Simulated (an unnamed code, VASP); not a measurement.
SrCd in VASP and in the unnamed code

The input INCAR:

```
SYSTEM = SrCd
ALGO     = Normal         ! electronic algorithm
EDIFF    = 1E-6           ! SCF threshold, eV
ENCUT    = 500            ! plane-wave cutoff, eV
GGA      = CA             ! functional
GGA_COMPAT= .FALSE.      
ISIF     = 2              ! what is computed and relaxed
ISMEAR   = 0              ! smearing method
LASPH    = .TRUE.         ! aspherical terms in the spheres
LCHARG   = .TRUE.         ! write CHGCAR
LELF     = .TRUE.         ! ELF
LREAL    = .FALSE.        ! projectors in reciprocal space
LVHAR    = .TRUE.       
LWAVE    = .FALSE.        ! write WAVECAR
NBANDS   = 18             ! bands
NELM     = 120            ! most SCF steps
PREC     = Accurate       ! precision mode
SIGMA    = 0.15           ! smearing width, eV
```

File KPOINTS:

```
k-points
0
G
  12 12 12
  0 0 0
```

POSCAR

```
SrCd
1.0
    4.4533375000      0.0000000000      0.0000000000
    0.0000000000      3.5526625000      0.0000000000
    0.0000000000      0.0000000000      4.0030000000
Sr Cd
1 1
Direct
    0.5000000000      0.5000000000      0.5000000000
    0.0000000000      0.0000000000      0.0000000000
```

Input for the unnamed code:

```yaml
crystal:
  lattice:
    - [4.4533375, 0.0, 0.0]
    - [0.0, 3.5526625, 0.0]
    - [0.0, 0.0, 4.003]
  atoms:
    - { symbol: Sr, position: [0.5, 0.5, 0.5] }
    - { symbol: Cd, position: [0.0, 0.0, 0.0] }
basis:
  ecutwfc: 420
kpoints:
  mp_grid: { grid: [12, 12, 12] }
hamiltonian:
  xc: lda
scf:
  occupations: { method: gaussian, width: 0.15 }
output:
  forces: true
  stress: true
  eigenvalues: true
```

Change from the starting cell: strain +0.1125 x Voigt [1, -1, 0, 0, 0, 0], atoms carried along.

Alike in both runs: task single point; functional LDA; k mesh 12 × 12 × 12; occupations gaussian, width 0.15 eV; no spin polarisation.

|  | VASP | unnamed code |
| --- | --- | --- |
| version | VASP 6.6.1 | unnamed code |
| potentials or method | VASP PAW LDA potentials, release 64 (Sr_sv, Cd) | scalar-relativistic, plane waves, PAW |
| plane-wave cutoff (eV) | 500 | 420 |
| valence electrons in the cell | 22 | 30 |

The unnamed code gave:

| Quantity | Value |
| --- | --- |
| gap on the k mesh at the Fermi level (eV) | none |
| pressure (GPa) | -1.8 |
| traceless stress, the component that is largest in VASP (GPa) | 2.97 |

Question: What did VASP give for the same quantities?

Answer: gap on the k mesh at the Fermi level (eV): none; pressure (GPa): -1.7; traceless stress, the component that is largest in VASP (GPa): 2.97.

LDA's correlation is that of Perdew and Zunger in VASP and of Perdew and Wang (1992) in the unnamed code. A gap of «none» marks a metal or a gap that the smearing closes. VASP's potentials hold 22 valence electrons a cell and the unnamed code's 30, so a difference there can come from the potentials and not from the codes.
